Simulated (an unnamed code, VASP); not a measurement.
## Two plane-wave programs on GaSe

The input INCAR:

```
SYSTEM = GaSe
PREC     = Accurate       ! precision mode
ENCUT    = 500            ! plane-wave cutoff, eV
EDIFF    = 1E-7           ! SCF threshold, eV
ISMEAR   = 0              ! smearing method
SIGMA    = 0.01           ! smearing width, eV
LREAL    = .FALSE.        ! projectors in reciprocal space
LASPH    = .TRUE.         ! aspherical terms in the spheres
NELM     = 120            ! most SCF steps
ALGO     = Normal         ! electronic algorithm
ISIF     = 3              ! what is computed and relaxed
LWAVE    = .FALSE.        ! write WAVECAR
LCHARG   = .FALSE.        ! write CHGCAR
GGA      = CA             ! functional
IBRION   = 2              ! ionic algorithm
NSW      = 80             ! ionic steps
EDIFFG   = -0.005         ! ionic threshold
GGA_COMPAT= .FALSE.      
NELMIN   = 4
```

KPOINTS

```
Automatic mesh
0
G
  6 6 2
  0 0 0
```

Contents of POSCAR:

```
GaSe
1.0
    3.7420000000      0.0000000000      0.0000000000
   -1.8710000000      3.2406670600      0.0000000000
    0.0000000000      0.0000000000     15.9190000000
Ga Se
4 4
Direct
    0.3333333300      0.6666666700      0.1770000000
    0.6666666700      0.3333333300      0.6770000000
    0.3333333300      0.6666666700      0.3230000000
    0.6666666700      0.3333333300      0.8230000000
    0.3333333300      0.6666666700      0.6000000000
    0.6666666700      0.3333333300      0.1000000000
    0.3333333300      0.6666666700      0.9000000000
    0.6666666700      0.3333333300      0.4000000000
```

Input for the unnamed code:

```yaml
crystal:
  lattice:
    - [3.742, 0.0, 0.0]
    - [-1.871, 3.24066706, 0.0]
    - [0.0, 0.0, 15.919]
  atoms:
    - { symbol: Ga, position: [0.33333333, 0.66666667, 0.177] }
    - { symbol: Ga, position: [0.6666666699999999, 0.33333333, 0.677] }
    - { symbol: Ga, position: [0.33333333, 0.66666667, 0.323] }
    - { symbol: Ga, position: [0.6666666699999999, 0.33333333, 0.823] }
    - { symbol: Se, position: [0.33333333, 0.66666667, 0.6] }
    - { symbol: Se, position: [0.6666666699999999, 0.33333333, 0.1] }
    - { symbol: Se, position: [0.33333333, 0.66666667, 0.9] }
    - { symbol: Se, position: [0.6666666699999999, 0.33333333, 0.4] }
basis:
  ecutwfc: 420.0
kpoints:
  mp_grid:
    grid: [6, 6, 2]
hamiltonian:
  xc: lda
  dispersion: none
scf:
  occupations:
    method: fixed
relax:
  f_tol: 0.005
  cell: {}
```

Alike in both runs: task relaxation of cell and atoms; functional LDA; k mesh 6 × 6 × 2; no spin polarisation.

|  | VASP | unnamed code |
| --- | --- | --- |
| version | VASP 6.6.1 | unnamed code |
| potentials or method | VASP PAW LDA potentials, release 64 (Ga_d, Se), cutoff 500 eV | plane waves, PAW |
| occupations | gaussian, width 0.01 eV | fixed |
| valence electrons in the cell | 76 | 116 |

The unnamed code gave:

```
relaxed volume (Å³/atom)                                                      : 23.48
relaxed length of the cell vector where the two differ most in proportion (Å) : 3.714
```

Estimate VASP's values.

relaxed volume (Å³/atom): 23.55; relaxed length of the cell vector where the two differ most in proportion (Å): 3.718.

LDA's correlation is that of Perdew and Zunger in VASP and of Perdew and Wang (1992) in the unnamed code. VASP's potentials hold 76 valence electrons a cell and the unnamed code's 116, so a difference there can come from the potentials and not from the codes.
